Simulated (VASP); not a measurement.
# Ge (Fd-3m) in VASP: a series of runs, part 2 of 3

VASP 6.6.1.

## 3. Single point, PBE

INCAR reads:

```
SYSTEM = Ge
ALGO     = Normal         ! electronic algorithm
EDIFF    = 1E-6           ! SCF threshold, eV
ENCUT    = 500            ! plane-wave cutoff, eV
GGA      = PE             ! functional
GGA_COMPAT= .False.      
ISIF     = 2              ! what is computed and relaxed
ISMEAR   = -1             ! smearing method
LASPH    = .True.         ! aspherical terms in the spheres
LCHARG   = .True.         ! write CHGCAR
LELF     = .True.         ! ELF
LREAL    = .False.        ! projectors in reciprocal space
LVHAR    = .True.       
LWAVE    = .False.        ! write WAVECAR
NBANDS   = 21             ! bands
NELM     = 120            ! most SCF steps
PREC     = Accurate       ! precision mode
SIGMA    = 0.01           ! smearing width, eV
```

KPOINTS reads:

```
k-points
0
Gamma
  10 10 10
  0 0 0
```

POSCAR reads:

```
Ge
1.0
    0.0000000000      2.8859759802      2.8859759802
    2.8859759802      0.0000000000      2.8859759802
    2.8859759802      2.8859759802      0.0000000000
Ge
2
Direct
    0.5000000000      0.5000000000      0.5000000000
    0.7500000000      0.7500000000      0.7500000000
```

Potentials or basis: VASP PAW PBE potentials, release 64 (Ge_d).

Command:

```bash
$ cat potpaw_PBE.64/Ge_d/POTCAR > POTCAR
$ mpirun -np 1 vasp_std > vasp.out
```

OUTCAR:

```text
SYSTEM = Ge
   EDIFF = 1E-6
   ENCUT = 500
   GGA = PE
   ISIF = 2
   ISMEAR = -1
   LASPH = .True.
   LREAL = .False.
   NELM = 120
   PREC = Accurate

 ion  position               nearest neighbor table
   1  0.500  0.500  0.500-   2 2.50   2 2.50   2 2.50   2 2.50
   2  0.750  0.750  0.750-   1 2.50   1 2.50   1 2.50   1 2.50

  LATTYP: Found a face centered cubic cell.
 ALAT       =     5.7719519604

  Lattice vectors:

 A1 = (   0.0000000000,   2.8859759802,   2.8859759802)
 A2 = (   2.8859759802,   0.0000000000,   2.8859759802)
 A3 = (   2.8859759802,   2.8859759802,   0.0000000000)

Analysis of symmetry for initial positions (statically):
=====================================================================
 Subroutine PRICEL returns:
 Original cell was already a primitive cell.

 Routine SETGRP: Setting up the symmetry group for a
 face centered cubic supercell.

 Subroutine GETGRP returns: Found 48 space group operations
 (whereof 24 operations were pure point group operations)
 out of a pool of 48 trial point group operations.

The static configuration has the point symmetry T_d .
 The point group associated with its full space group is O_h .

Analysis of symmetry for dynamics (positions and initial velocities):
=====================================================================
 Subroutine PRICEL returns:
 Original cell was already a primitive cell.

 Routine SETGRP: Setting up the symmetry group for a
 face centered cubic supercell.

 Subroutine GETGRP returns: Found 48 space group operations
 (whereof 24 operations were pure point group operations)
 out of a pool of 48 trial point group operations.

The dynamic configuration has the point symmetry T_d .
 The point group associated with its full space group is O_h .

 Subroutine INISYM returns: Found 48 space group operations
 (whereof 24 operations are pure point group operations),
 and found     1 'primitive' translations

----------------------------------------------------------------------------------------

                                     Primitive cell

  volume of cell :      48.0738

  direct lattice vectors                    reciprocal lattice vectors
     0.000000000  2.885975980  2.885975980    -0.173251615  0.173251615  0.173251615
     2.885975980  0.000000000  2.885975980     0.173251615 -0.173251615  0.173251615
     2.885975980  2.885975980  0.000000000     0.173251615  0.173251615 -0.173251615

  length of vectors
     4.081386372  4.081386372  4.081386372     0.300080600  0.300080600  0.300080600

  position of ions in fractional coordinates (direct lattice)
     0.500000000  0.500000000  0.500000000
     0.750000000  0.750000000  0.750000000

  ion indices of the primitive-cell ions
   primitive index   ion index
                 1           1
                 2           2

----------------------------------------------------------------------------------------

 KPOINTS: k-points

Automatic generation of k-mesh.
 Grid dimensions read from file:
 generate k-points for:   10   10   10

 Generating k-lattice:

  Cartesian coordinates                     Fractional coordinates (reciprocal lattice)
    -0.017325162  0.017325162  0.017325162     0.100000000  0.000000000  0.000000000
     0.017325162 -0.017325162  0.017325162     0.000000000  0.100000000  0.000000000
     0.017325162  0.017325162 -0.017325162     0.000000000  0.000000000  0.100000000

  Length of vectors
     0.030008060  0.030008060  0.030008060

  Shift w.r.t. Gamma in fractional coordinates (k-lattice)
     0.000000000  0.000000000  0.000000000

 Subroutine IBZKPT returns following result:
 ===========================================

 Found     47 irreducible k-points:

 Following reciprocal coordinates:
            Coordinates               Weight
  0.000000  0.000000  0.000000      1.000000
  0.100000  0.000000  0.000000      8.000000
  0.200000  0.000000  0.000000      8.000000
  0.300000  0.000000  0.000000      8.000000
  0.400000  0.000000  0.000000      8.000000
  0.500000  0.000000  0.000000      4.000000
[... 16 lines left out ...]
  0.300000  0.300000  0.000000      6.000000
  0.400000  0.300000  0.000000     24.000000
 [... further k-points ...]
   k-points           NKPTS =     47   k-points in BZ     NKDIM =     47   number of bands    NBANDS=     21
   number of dos      NEDOS =    301   number of ions     NIONS =      2
   total plane-waves  NPLWV =  27000
   dimension x,y,z NGX =    30 NGY =   30 NGZ =   30
   dimension x,y,z NGXF=    60 NGYF=   60 NGZF=   60
   ions per type =               2
   NGX,Y,Z   is equivalent  to a cutoff of  12.22, 12.22, 12.22 a.u.
   NGXF,Y,Z  is equivalent  to a cutoff of  24.44, 24.44, 24.44 a.u.
 SYSTEM =  Ge
   PREC   = accura    normal or accurate (medium, high low for compatibility)
   ISTART =      0    job   : 0-new  1-cont  2-samecut
   ICHARG =      2    charge: 1-file 2-atom 10-const
   ISPIN  =      1    spin polarized calculation?
   LNONCOLLINEAR =      F non collinear calculations
   LSORBIT =      F    spin-orbit coupling
   LASPH  =      T    aspherical Exc in radial PAW
   ENCUT  =  500.0 eV  36.75 Ry    6.06 a.u.   7.44  7.44  7.44*2*pi/ulx,y,z
   NELM   =    120;   NELMIN=  2; NELMDL= -5     # of ELM steps
   EDIFF  = 0.1E-05   stopping-criterion for ELM
   LREAL  =      F    real-space projection
   EDIFFG = 0.1E-04   stopping-criterion for IOM
   NSW    =      0    number of steps for IOM
   IBRION =     -1    ionic relax: 0-MD 1-quasi-New 2-CG
   NFREE  =      0    steps in history (QN), initial steepest desc. (CG)
   ISIF   =      2    stress and relaxation
   ISYM   =      2    0-nonsym 1-usesym 2-fastsym
   POTIM  = 0.5000    time-step for ionic-motion
   TEBEG  =    0.0;   TEEND  =   0.0 temperature during run
   PSTRESS=    0.0 pullay stress
   NELECT =      28.0000    total number of electrons
   NUPDOWN=      -1.0000    fix difference up-down
   EMIN   =  10.00;   EMAX   =-10.00  energy-range for DOS
   EFERMI =   0.00;   METHOD = LEGACY
   ISMEAR =    -1;   SIGMA  =   0.01  broadening in eV -4-tet -1-fermi 0-gaus
   EFERMI_NEDOS =   21; number of points for ismear=-14 and -15
   IALGO  =     38    algorithm
   IMIX   =      4    mixing-type and parameters
     AMIX     =   0.40;   BMIX     =  1.00
     AMIX_MAG =   1.60;   BMIX_MAG =  1.00
  volume/ion in A,a.u.               =      24.04       162.21
  Fermi-wavevector in a.u.,A,eV,Ry     =   1.367177  2.583590 25.431648  1.869173
  Thomas-Fermi vector in A             =   2.493253
   LORBIT       =      0    0 simple, 1 ext, 2 COOP (PROOUT), +10 PAW based schemes
   GGA     = PE    functional components
   LHFCALC =     F    Hartree Fock is set to
   AEXX    =    0.0000 exact exchange contribution
   IVDW    =     0    specifies the selected vdW correction
   LEPSILON=     F    determine dielectric tensor
   LRPA    =     F    only Hartree local field effects (RPA)
 non-spin polarized calculation
  energy-cutoff  :      500.00
  volume of cell :       48.07
 maximum number of plane-waves:      1243
 NGX is ok and might be reduce to    30

 number of electron      27.9999975 magnetization

 Free energy of the ion-electron system (eV)
  ---------------------------------------------------
  ext. energy  EPLUGINS =         0.00000000
  ---------------------------------------------------
  free energy    TOTEN  =        -9.03299314 eV

  energy without entropy =       -9.03291199  energy(sigma->0) =       -9.03295256

 E-fermi :   4.4220     XC(G=0):  -9.6432

 val. band max:        4.2148309471   @ k =   0.1000   0.0000   0.0000
 cond. band min:       4.4265422025   @ k =   0.0000   0.0000   0.0000
 fundamental gap:      0.2117112554
 Fermi energy:         4.4220267987

 k-point     1 :       0.0000    0.0000    0.0000
  band No.  band energies     occupation
      1     -20.3133      2.00000
      2     -20.3132      2.00000
      3     -20.3132      2.00000
      4     -20.2815      2.00000
      5     -20.2815      2.00000
      6     -20.1012      2.00000
[... 13 lines left out ...]
     20      13.7501      0.00000
     21      13.7501      0.00000

 k-point     2 :       0.1000    0.0000    0.0000
  band No.  band energies     occupation
      1     -20.3181      2.00000
      2     -20.3181      2.00000
      3     -20.3118      2.00000
      4     -20.2749      2.00000
      5     -20.2749      2.00000
      6     -20.1097      2.00000
[... 520 lines left out ...]
 k-point    24 :       0.4000    0.3000    0.0000
  band No.  band energies     occupation
      1     -20.3421      2.00000
      2     -20.3375      2.00000
      3     -20.2984      2.00000
      4     -20.2283      2.00000
      5     -20.2098      2.00000
      6     -20.1911      2.00000
[... 13 lines left out ...]
     20      15.6838      0.00000
     21      15.9191      0.00000

 [... further k-points ...]
[... 5 lines left out ...]
  --------------------------------------------------------------------------------------
  -------------------------------------------------------------------------------------
  Total       -0.1457581     -0.1457581     -0.1457581     -0.0000000      0.0000000      0.0000000
  in kB       -4.8577493     -4.8577493     -4.8577493     -0.0000000      0.0000000      0.0000000
  external PRESSURE =      -4.8577493 kB  Pullay stress =       0.0000000 kB

 VOLUME and BASIS-vectors are now :
 -----------------------------------------------------------------------------
  energy-cutoff  :      500.00
  volume of cell :       48.07
      direct lattice vectors                 reciprocal lattice vectors
     0.000000000  2.885975980  2.885975980    -0.173251615  0.173251615  0.173251615
     2.885975980  0.000000000  2.885975980     0.173251615 -0.173251615  0.173251615
     2.885975980  2.885975980  0.000000000     0.173251615  0.173251615 -0.173251615

 POSITION                                       TOTAL-FORCE (eV/Angst)
 -----------------------------------------------------------------------------------
      2.88598      2.88598      2.88598        -0.000000     -0.000000     -0.000000
      4.32896      4.32896      4.32896         0.000000      0.000000      0.000000
 -----------------------------------------------------------------------------------
    total drift:                                0.000000     -0.000000      0.000000

  FREE ENERGIE OF THE ION-ELECTRON SYSTEM (eV)
  ---------------------------------------------------
  free  energy   TOTEN  =        -9.0329931385 eV

  energy  without entropy=       -9.0329119895  energy(sigma->0) =       -9.03295256
```

Wall time 52 s (1 thread of Intel Xeon 8481C, shared host); peak memory 0.18 GiB.

What came out:

```
Free energy            : -9.0330 eV
Pressure               : -0.5 GPa
Band gap on the k mesh : zero (filled and empty bands touch)
```

Levels at points of the mesh, in eV from the Fermi level:
```
           k point  band 10  band 11  band 12  band 13  band 14  band 15  band 16  band 17  band 18  band 19
(0.00, 0.00, 0.00)   -24.51   -12.32    -0.50     0.00     0.00     0.00     2.53     2.53     2.53     6.29
(0.50, 0.00, 0.00)   -24.49   -10.38    -7.33    -1.31    -1.31     0.01     3.72     3.72     7.10    10.20
(0.50, 0.50, 0.00)   -24.48    -8.66    -8.66    -2.87    -2.87     0.83     0.83     9.03     9.03    11.03
```

Caveat: semilocal functionals underestimate gaps, and a narrow one can read as zero.

## 4. Single point, PBE

INCAR reads:

```
SYSTEM = Ge
PREC = Accurate ; ENCUT = 500
EDIFF = 1E-6 ; ISMEAR = -1
SIGMA = 0.03 ; LREAL = .False.
LASPH = .True. ; NELM = 120
ALGO = Normal ; ISIF = 2
LWAVE = .False. ; LCHARG = .False.
GGA = PE ; NBANDS = 21
GGA_COMPAT = .False.
```

KPOINTS reads:

```
regular mesh
0
Gamma
  10 10 10
  0 0 0
```

POSCAR is that of step 3.

Command:

```bash
$ cat potpaw_PBE.64/Ge_d/POTCAR > POTCAR
$ mpirun -np 1 vasp_std > vasp.out
```

It took 60 s on 1 thread of Intel Xeon (Emerald Rapids), shared host; peak memory 0.18 GiB.

The run converged. Its results:

```yaml
Free_energy: -9.0332 eV
Pressure: -0.5 GPa
Band_gap_on_the_k_mesh: zero (filled and empty bands touch)
```

Levels at points of the mesh, in eV from the Fermi level:
| k point | band 11 | band 12 | band 13 | band 14 | band 15 | band 16 | band 17 | band 18 |
| --- | --- | --- | --- | --- | --- | --- | --- | --- |
| (0.00, 0.00, 0.00) | -12.30 | -0.48 | 0.03 | 0.03 | 0.03 | 2.55 | 2.55 | 2.55 |
| (0.50, 0.00, 0.00) | -10.36 | -7.31 | -1.29 | -1.29 | 0.03 | 3.74 | 3.74 | 7.12 |
| (0.50, 0.50, 0.00) | -8.64 | -8.64 | -2.84 | -2.84 | 0.85 | 0.85 | 9.05 | 9.05 |

Caveat: semilocal functionals underestimate gaps, and a narrow one can read as zero.

[end of part 2 of 3]

The gap in the log of VASP goes by the Fermi energy; the results here count the filled bands.